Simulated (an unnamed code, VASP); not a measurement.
RbNa: VASP beside the unnamed code

The input INCAR:

```
PREC     = Accurate       # precision mode
ENCUT    = 600            # plane-wave cutoff, eV
EDIFF    = 1E-6           # SCF threshold, eV
ISMEAR   = 0              # smearing method
SIGMA    = 0.1            # smearing width, eV
LREAL    = F              # projectors in reciprocal space
LASPH    = T              # aspherical terms in the spheres
NELM     = 60             # most SCF steps
ALGO     = Normal         # electronic algorithm
ISIF     = 3              # what is computed and relaxed
LWAVE    = F              # write WAVECAR
LCHARG   = F              # write CHGCAR
GGA      = PE             # functional
IBRION   = 2              # ionic algorithm
NSW      = 90             # ionic steps
EDIFFG   = -0.04          # ionic threshold
```

The input KPOINTS:

```
regular mesh
0
Gamma
  4 4 4
```

File POSCAR:

```
RbNa
1.0
    3.9877225604      0.0000000000      0.0000000000
    0.0000000000      3.9877225604      0.0000000000
    0.0000000000      0.0000000000      3.9877225604
Rb Na
1 1
Direct
    0.0000000000      0.0000000000      0.0000000000
    0.5000000000      0.5000000000      0.5000000000
```

Input for the unnamed code:

```yaml
crystal:
  lattice:
    - [3.9877225604, 0.0, 0.0]
    - [0.0, 3.9877225604, 0.0]
    - [0.0, 0.0, 3.9877225604]
  atoms:
    - { symbol: Rb, position: [0.0, 0.0, 0.0] }
    - { symbol: Na, position: [0.5, 0.5, 0.5] }
basis:
  ecutwfc: 420
kpoints:
  mp_grid: { grid: [4, 4, 4] }
hamiltonian:
  xc: pbe
scf:
  occupations: { method: gaussian, width: 0.1 }
  lower_state_search: "off"
output:
  forces: true
  stress: true
  eigenvalues: true
relax:
  adjacent_minimum: "off"
  f_tol: 0.04
  max_steps: 70
  cell: { stress_tol: 0.4 }
```

Alike in both runs: task relaxation of cell and atoms; functional PBE; k mesh 4 × 4 × 4; occupations gaussian, width 0.1 eV; no spin polarisation.

|  | VASP | unnamed code |
| --- | --- | --- |
| version | VASP 6.6.1 | unnamed code |
| potentials or method | VASP PAW PBE potentials, release 64 (Rb_sv, Na_pv), cutoff 600 eV | scalar-relativistic, plane waves, PAW |
| valence electrons in the cell | 16 | 18 |

```csv
,VASP,unnamed code,unnamed code less VASP
"gap on the k mesh at the Fermi level, each at its own relaxed structure (eV)",none,none,-
relaxed volume (Å³/atom),61.50,61.84,+0.341
relaxed cell length with the largest relative difference (Å),4.973,4.982,+0.0092
```

A gap of «none» marks a metal or a gap that the smearing closes. VASP's potentials hold 16 valence electrons a cell and the unnamed code's 18, so a difference there can come from the potentials and not from the codes.

The k mesh is coarse, so the values compare programs but aren't converged. Noted on VASP's run: the volume moved by over 15 %.

Run times:

- unnamed code: 4.6 s of wall time on 1 thread of an Intel Xeon 6975P-C (Granite Rapids), started by `dft run input.yaml --threads 1 --pin off --max-ram 2560MiB --backend cpu --events-out ev --progress --plain --runs-dir out`.

Each run was timed once on a shared host, so it is rough. The unnamed code's time covers its whole relaxation, of 9 steps. The unnamed code was a development build.
